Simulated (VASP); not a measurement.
# CaCdO2 (P4mm) in VASP: single point with PBEsol

Aim: the single point of CaCdO2 with PBEsol.

Everything below comes from runs of VASP 6.6.1. Logs are shortened: lines on timing, memory, paths and dates and some standing lists are left out, and cuts for length are marked.

## (1) The cell of the first run

The typed cell holds 8 atoms: a = 3.344 Å, b = 3.344 Å, c = 9.439 Å, α = 90.00°, β = 90.00°, γ = 90.00°.

## (2) Single point, PBEsol

Contents of INCAR:

```
SYSTEM = CaCdO2
  PREC = Accurate
  ENCUT = 520
  EDIFF = 1E-6
  ISMEAR = 0
  SIGMA = 0.05
  LREAL = .False.
  LASPH = .True.
  NELM = 120
  ALGO = Normal
  ISIF = 2
  LWAVE = .False.
  LCHARG = .False.
  GGA = PS
  NBANDS = 44
  GGA_COMPAT = .False.
```

Contents of KPOINTS:

```
regular mesh
0
Gamma
  8 8 4
  0 0 0
```

Contents of POSCAR:

```
CaCdO2
1.0
   -3.3437585113      0.0000000000      0.0000000000
    0.0000000000     -3.3437585113      0.0000000000
    0.0000000000      0.0000000000      9.4388933235
Ca O Cd
2 4 2
Direct
    1.0000000000      0.0000000000      0.0014490241
    0.5000000000      0.5000000000      0.7411453369
    0.5000000000      0.5000000000      0.9951894099
    1.0000000000      0.0000000000      0.7475668036
    0.5000000000      0.5000000000      0.4930485908
    0.0000000000      0.0000000000      0.2497058883
    1.0000000000      0.0000000000      0.4948009373
    0.5000000000      0.5000000000      0.2479592627
```

Potentials or basis: VASP PAW PBE potentials, release 64 (Ca_sv, O, Cd).

On the command line:

```console
$ cat potpaw_PBE.64/Ca_sv/POTCAR potpaw_PBE.64/O/POTCAR potpaw_PBE.64/Cd/POTCAR > POTCAR
$ mpirun -np 1 vasp_std > vasp.out
```

OUTCAR:

```text
SYSTEM = CaCdO2
   PREC = Accurate
   ENCUT = 520
   EDIFF = 1E-6
   ISMEAR = 0
   LREAL = .False.
   LASPH = .True.
   NELM = 120
   ISIF = 2
   GGA = PS

 ion  position               nearest neighbor table
   1  0.000  0.000  0.001-   6 2.34   3 2.37   3 2.37   3 2.37   3 2.37   4 2.40   8 3.32   8 3.32
                             8 3.32   8 3.32
   2  0.500  0.500  0.741-   5 2.34   4 2.37   4 2.37   4 2.37   4 2.37   3 2.40   7 3.32   7 3.32
                             7 3.32   7 3.32
   3  0.500  0.500  0.995-   1 2.37   1 2.37   1 2.37   1 2.37   8 2.39   2 2.40
   4  0.000  0.000  0.748-   2 2.37   2 2.37   2 2.37   2 2.37   7 2.39   1 2.40
   5  0.500  0.500  0.493-   8 2.31   2 2.34   7 2.36   7 2.36   7 2.36   7 2.36
   6  0.000  0.000  0.250-   7 2.31   1 2.34   8 2.36   8 2.36   8 2.36   8 2.36
   7  0.000  0.000  0.495-   6 2.31   5 2.36   5 2.36   5 2.36   5 2.36   4 2.39   2 3.32   2 3.32
                             2 3.32   2 3.32   8 3.32   8 3.32   8 3.32   8 3.32
   8  0.500  0.500  0.248-   5 2.31   6 2.36   6 2.36   6 2.36   6 2.36   3 2.39   1 3.32   1 3.32
                             1 3.32   1 3.32   7 3.32   7 3.32   7 3.32   7 3.32

  LATTYP: Found a simple tetragonal cell.
 ALAT       =     3.3437585113
 C/A-ratio  =     2.8228394161

  Lattice vectors:

 A1 = (  -3.3437585113,   0.0000000000,   0.0000000000)
 A2 = (   0.0000000000,  -3.3437585113,   0.0000000000)
 A3 = (   0.0000000000,   0.0000000000,   9.4388933235)

Analysis of symmetry for initial positions (statically):
=====================================================================
 Subroutine PRICEL returns:
 Original cell was already a primitive cell.

 Routine SETGRP: Setting up the symmetry group for a
 simple tetragonal supercell.

 Subroutine GETGRP returns: Found  8 space group operations
 (whereof  8 operations were pure point group operations)
 out of a pool of 16 trial point group operations.

The static configuration has the point symmetry C_4v.

Analysis of symmetry for dynamics (positions and initial velocities):
=====================================================================
 Subroutine PRICEL returns:
 Original cell was already a primitive cell.

 Routine SETGRP: Setting up the symmetry group for a
 simple tetragonal supercell.

 Subroutine GETGRP returns: Found  8 space group operations
 (whereof  8 operations were pure point group operations)
 out of a pool of 16 trial point group operations.

The dynamic configuration has the point symmetry C_4v.

 Subroutine INISYM returns: Found  8 space group operations
 (whereof  8 operations are pure point group operations),
 and found     1 'primitive' translations

----------------------------------------------------------------------------------------

                                     Primitive cell

  volume of cell :     105.5336

  direct lattice vectors                    reciprocal lattice vectors
    -3.343758511  0.000000000  0.000000000    -0.299064659  0.000000000  0.000000000
     0.000000000 -3.343758511  0.000000000     0.000000000 -0.299064659  0.000000000
     0.000000000  0.000000000  9.438893324     0.000000000  0.000000000  0.105944624

  length of vectors
     3.343758511  3.343758511  9.438893324     0.299064659  0.299064659  0.105944624

  position of ions in fractional coordinates (direct lattice)
     0.000000000  0.000000000  0.001449024
     0.500000000  0.500000000  0.741145337
     0.500000000  0.500000000  0.995189410
     0.000000000  0.000000000  0.747566804
     0.500000000  0.500000000  0.493048591
     0.000000000  0.000000000  0.249705888
     0.000000000  0.000000000  0.494800937
     0.500000000  0.500000000  0.247959263

  ion indices of the primitive-cell ions
   primitive index   ion index
                 1           1
                 2           2
                 3           3
                 4           4
                 5           5
                 6           6
                 7           7
                 8           8

----------------------------------------------------------------------------------------

 KPOINTS: regular mesh

Automatic generation of k-mesh.
 Grid dimensions read from file:
 generate k-points for:    8    8    4

 Generating k-lattice:

  Cartesian coordinates                     Fractional coordinates (reciprocal lattice)
    -0.037383082  0.000000000  0.000000000     0.125000000  0.000000000  0.000000000
     0.000000000 -0.037383082  0.000000000     0.000000000  0.125000000  0.000000000
     0.000000000  0.000000000  0.026486156     0.000000000  0.000000000  0.250000000

  Length of vectors
     0.037383082  0.037383082  0.026486156

  Shift w.r.t. Gamma in fractional coordinates (k-lattice)
     0.000000000  0.000000000  0.000000000

 Subroutine IBZKPT returns following result:
 ===========================================

 Found     45 irreducible k-points:

 Following reciprocal coordinates:
            Coordinates               Weight
  0.000000  0.000000  0.000000      1.000000
  0.125000  0.000000  0.000000      4.000000
  0.250000  0.000000  0.000000      4.000000
  0.375000  0.000000  0.000000      4.000000
  0.500000  0.000000  0.000000      2.000000
  0.125000  0.125000  0.000000      4.000000
[... 16 lines left out ...]
  0.375000  0.125000  0.250000     16.000000
  0.500000  0.125000  0.250000      8.000000
 [... further k-points ...]
   k-points           NKPTS =     45   k-points in BZ     NKDIM =     45   number of bands    NBANDS=     44
   number of dos      NEDOS =    301   number of ions     NIONS =      8
   total plane-waves  NPLWV =  54880
   dimension x,y,z NGX =    28 NGY =   28 NGZ =   70
   dimension x,y,z NGXF=    56 NGYF=   56 NGZF=  140
   ions per type =               2   4   2
   NGX,Y,Z   is equivalent  to a cutoff of  13.92, 13.92, 12.33 a.u.
   NGXF,Y,Z  is equivalent  to a cutoff of  27.84, 27.84, 24.66 a.u.
 SYSTEM =  CaCdO2
   PREC   = accura    normal or accurate (medium, high low for compatibility)
   ISTART =      0    job   : 0-new  1-cont  2-samecut
   ICHARG =      2    charge: 1-file 2-atom 10-const
   ISPIN  =      1    spin polarized calculation?
   LNONCOLLINEAR =      F non collinear calculations
   LSORBIT =      F    spin-orbit coupling
   LASPH  =      T    aspherical Exc in radial PAW
   ENCUT  =  520.0 eV  38.22 Ry    6.18 a.u.   6.22  6.22 17.55*2*pi/ulx,y,z
   NELM   =    120;   NELMIN=  2; NELMDL= -5     # of ELM steps
   EDIFF  = 0.1E-05   stopping-criterion for ELM
   LREAL  =      F    real-space projection
   EDIFFG = 0.1E-04   stopping-criterion for IOM
   NSW    =      0    number of steps for IOM
   IBRION =     -1    ionic relax: 0-MD 1-quasi-New 2-CG
   NFREE  =      0    steps in history (QN), initial steepest desc. (CG)
   ISIF   =      2    stress and relaxation
   ISYM   =      2    0-nonsym 1-usesym 2-fastsym
   POTIM  = 0.5000    time-step for ionic-motion
   TEBEG  =    0.0;   TEEND  =   0.0 temperature during run
   PSTRESS=    0.0 pullay stress
   NELECT =      68.0000    total number of electrons
   NUPDOWN=      -1.0000    fix difference up-down
   EMIN   =  10.00;   EMAX   =-10.00  energy-range for DOS
   EFERMI =   0.00;   METHOD = LEGACY
   ISMEAR =     0;   SIGMA  =   0.05  broadening in eV -4-tet -1-fermi 0-gaus
   EFERMI_NEDOS =   21; number of points for ismear=-14 and -15
   IALGO  =     38    algorithm
   IMIX   =      4    mixing-type and parameters
     AMIX     =   0.40;   BMIX     =  1.00
     AMIX_MAG =   1.60;   BMIX_MAG =  1.00
  volume/ion in A,a.u.               =      13.19        89.02
  Fermi-wavevector in a.u.,A,eV,Ry     =   1.413994  2.672061 27.203196  1.999378
  Thomas-Fermi vector in A             =   2.535582
   LORBIT       =      0    0 simple, 1 ext, 2 COOP (PROOUT), +10 PAW based schemes
   GGA     = PS    functional components
   LHFCALC =     F    Hartree Fock is set to
   AEXX    =    0.0000 exact exchange contribution
   IVDW    =     0    specifies the selected vdW correction
   LEPSILON=     F    determine dielectric tensor
   LRPA    =     F    only Hartree local field effects (RPA)
 non-spin polarized calculation
 Gauss-broadening in eV      SIGMA  =   0.05
  energy-cutoff  :      520.00
  volume of cell :      105.53
 maximum number of plane-waves:      2880
 NGX is ok and might be reduce to    28
   NGX = 13   NGY = 13   NGZ = 35

 number of electron      68.0000004 magnetization

 Free energy of the ion-electron system (eV)
  ---------------------------------------------------
  ext. energy  EPLUGINS =         0.00000000
  ---------------------------------------------------
  free energy    TOTEN  =       -43.94282844 eV

  energy without entropy =      -43.94282844  energy(sigma->0) =      -43.94282844

 E-fermi :   2.5751     XC(G=0): -11.4286

 val. band max:        2.3055972793   @ k =   0.5000   0.0000   0.5000
 cond. band min:       3.3599158982   @ k =   0.0000   0.0000   0.0000
 fundamental gap:      1.0543186189
 Fermi energy:         2.5751267064

 k-point     1 :       0.0000    0.0000    0.0000
  band No.  band energies     occupation
      1     -35.3217      2.00000
      2     -35.2523      2.00000
      3     -16.9106      2.00000
      4     -16.5889      2.00000
      5     -16.3536      2.00000
      6     -16.3536      2.00000
[... 36 lines left out ...]
     43      10.1404      0.00000
     44      10.6707      0.00000

 k-point     2 :       0.1250    0.0000    0.0000
  band No.  band energies     occupation
      1     -35.3125      2.00000
      2     -35.2483      2.00000
      3     -16.9143      2.00000
      4     -16.6789      2.00000
      5     -16.4089      2.00000
      6     -16.3833      2.00000
[... 36 lines left out ...]
     43      10.4610      0.00000
     44      10.4624      0.00000

 k-point     3 :       0.2500    0.0000    0.0000
  band No.  band energies     occupation
      1     -35.2890      2.00000
      2     -35.2396      2.00000
      3     -17.0014      2.00000
      4     -16.9461      2.00000
      5     -16.5770      2.00000
      6     -16.4533      2.00000
[... 976 lines left out ...]
     43      10.3128      0.00000
     44      10.5451      0.00000

 k-point    24 :       0.5000    0.1250    0.2500
  band No.  band energies     occupation
      1     -35.2371      2.00000
      2     -35.2341      2.00000
      3     -17.2325      2.00000
      4     -17.2297      2.00000
      5     -16.5327      2.00000
      6     -16.5298      2.00000
[... 36 lines left out ...]
     43      10.5103      0.00000
     44      10.5128      0.00000

 [... further k-points ...]
[... 5 lines left out ...]
  --------------------------------------------------------------------------------------
  -------------------------------------------------------------------------------------
  Total        0.9807515      0.9807515      0.0268893      0.0000000      0.0000000     -0.0000000
  in kB       14.8894512     14.8894512      0.4082243      0.0000000      0.0000000     -0.0000000
  external PRESSURE =      10.0623756 kB  Pullay stress =       0.0000000 kB

 VOLUME and BASIS-vectors are now :
 -----------------------------------------------------------------------------
  energy-cutoff  :      520.00
  volume of cell :      105.53
      direct lattice vectors                 reciprocal lattice vectors
    -3.343758511  0.000000000  0.000000000    -0.299064659  0.000000000  0.000000000
     0.000000000 -3.343758511  0.000000000     0.000000000 -0.299064659  0.000000000
     0.000000000  0.000000000  9.438893324     0.000000000  0.000000000  0.105944624

 POSITION                                       TOTAL-FORCE (eV/Angst)
 -----------------------------------------------------------------------------------
      0.00000      0.00000      0.01368         0.000000      0.000000     -0.002827
     -1.67188     -1.67188      6.99559         0.000000     -0.000000      0.014711
     -1.67188     -1.67188      9.39349        -0.000000     -0.000000     -0.022634
      0.00000      0.00000      7.05620         0.000000      0.000000      0.016483
     -1.67188     -1.67188      4.65383         0.000000      0.000000      0.042484
      0.00000      0.00000      2.35695         0.000000      0.000000     -0.041842
      0.00000      0.00000      4.67037         0.000000      0.000000      0.036821
     -1.67188     -1.67188      2.34046         0.000000      0.000000     -0.043195
 -----------------------------------------------------------------------------------
    total drift:                               -0.000000     -0.000000      0.000073

  FREE ENERGIE OF THE ION-ELECTRON SYSTEM (eV)
  ---------------------------------------------------
  free  energy   TOTEN  =       -43.9428284354 eV

  energy  without entropy=      -43.9428284354  energy(sigma->0) =      -43.94282844
```

Wall time 3.4 min (1 thread of Intel Xeon (Emerald Rapids), shared host); peak memory 0.34 GiB.

What came out:

| Item | Value |
| --- | --- |
| Free energy | -43.9428 eV |
| Pressure | 1.0 GPa |
| Largest force | 0.043 eV/Å |
| Band gap on the k mesh | 1.05 eV (least direct gap 1.56 eV) |

Forces in eV/Å, atoms in the order of the input:
```
Ca   0.000  0.000 -0.003
Ca   0.000  0.000  0.015
O    0.000  0.000 -0.023
O    0.000  0.000  0.016
O    0.000  0.000  0.042
O    0.000  0.000 -0.042
Cd   0.000  0.000  0.037
Cd   0.000  0.000 -0.043
```

Stress tensor (GPa, compression positive):
```
1.49 0.00 0.00
0.00 1.49 0.00
0.00 0.00 0.04
```

Levels at points of the mesh, in eV from the valence-band top:
```
           k point  band 31  band 32  band 33  band 34  band 35  band 36  band 37  band 38
(0.00, 0.00, 0.00)    -0.75    -0.75    -0.51    -0.51     1.05     3.46     3.72     4.90
(0.50, 0.00, 0.00)    -0.66    -0.66    -0.01     0.00     5.09     5.09     5.97     5.98
(0.50, 0.50, 0.00)    -1.52    -1.52    -0.96    -0.96     4.54     4.54     4.58     4.58
(0.00, 0.00, 0.50)    -0.76    -0.76    -0.50    -0.50     1.91     3.11     3.72     4.90
(0.50, 0.00, 0.50)    -0.34    -0.33     0.00     0.00     4.96     4.97     6.05     6.05
(0.50, 0.50, 0.50)    -1.42    -1.42    -0.95    -0.95     4.49     4.49     4.82     4.82
```

Caveat: the PAW data sets were made with another functional, which shifts forces and pressure a little. A k mesh can miss the band edges.
